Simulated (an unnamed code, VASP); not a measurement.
# VN: VASP beside the unnamed code

File INCAR:

```
PREC     = Accurate       # precision mode
ENCUT    = 520            # plane-wave cutoff, eV
EDIFF    = 1E-8           # SCF threshold, eV
ISMEAR   = -1             # smearing method
SIGMA    = 0.08           # smearing width, eV
LREAL    = F              # projectors in reciprocal space
LASPH    = T              # aspherical terms in the spheres
NELM     = 200            # most SCF steps
ALGO     = Normal         # electronic algorithm
ISIF     = 2              # what is computed and relaxed
LWAVE    = F              # write WAVECAR
LCHARG   = F              # write CHGCAR
ISPIN    = 2              # spin polarisation
MAGMOM   = 1.5 0          # initial moments
LORBIT   = 11             # projections on sites
LMAXMIX  = 4              # l up to which the mixer works
GGA      = PS             # functional
LEFG     = T            
NBANDS   = 20             # bands
GGA_COMPAT= F
```

Contents of KPOINTS:

```
regular mesh
0
Gamma
  14 14 14
```

File POSCAR:

```
VN
1.0
    0.0000000000      2.0640000000      2.1052800000
    2.0640000000      0.0000000000      2.1052800000
    2.0640000000      2.0640000000      0.0000000000
V N
1 1
Direct
    0.0000000000      0.0000000000      0.0000000000
    0.5000000000      0.5000000000      0.5000000000
```

Input for the unnamed code:

```yaml
crystal:
  lattice:
    - [0.0, 2.064, 2.10528]
    - [2.064, 0.0, 2.10528]
    - [2.064, 2.064, 0.0]
  atoms:
    - { symbol: V, position: [0.0, 0.0, 0.0], spin: 1.5 }
    - { symbol: "N", position: [0.5, 0.5, 0.5] }
magnetization:
  spin_polarized: true
kpoints:
  mp_grid: { grid: [14, 14, 14] }
scf:
  occupations: { method: fermi_dirac, width: 0.08 }
hamiltonian:
  xc: pbesol
  pseudopotentials: { kind: paw }
output:
  forces: true
  stress: true
  eigenvalues: true
  efg: { contact_densities: true }
```

Change from the starting cell: zz strain of +2 %, PAW files.

Alike in both runs: task electric field gradients; functional PBEsol; k mesh 14 × 14 × 14; occupations fermi-dirac, width 0.08 eV; collinear spin.

|  | VASP | unnamed code |
| --- | --- | --- |
| version | VASP 6.6.1 | unnamed code |
| potentials or method | VASP PAW PBE potentials, release 64 (V_sv, N) | PAW with the unnamed code's default frozen-core files, scalar-relativistic |
| plane-wave cutoff (eV) | 520 | 420 |
| valence electrons in the cell | 18 | 18 |

|  | VASP | unnamed code | unnamed code less VASP |
| --- | --- | --- | --- |
| pressure (GPa) | -17.0 | -17.6 | -0.60 |
| traceless stress, the component that is largest in VASP (GPa) | -4.56 | -4.53 | +0.034 |
| net moment per atom (μB) | 0.00 | 0.00 | 0.000 |
| size of Vzz on the site where it differs most (V/Å²) | 6.1 | 5.7 | -0.36 |

VASP's potentials were made for PBE, not for PBEsol. The unnamed code's warnings: seeded moment not kept.

Cost of the runs:

- unnamed code: 9 s of wall time on 1 thread of an Intel Xeon Platinum 8488C (Sapphire Rapids), started by `dft run input.yaml --threads 1 --pin off --max-ram 3072MiB --backend cpu --events-out ev --progress --plain --runs-dir out`.

Each time is that of a single run on a shared host, so it is rough. A time includes anything else that the run computed. The unnamed code was a development build. These times show the scale of the cost.
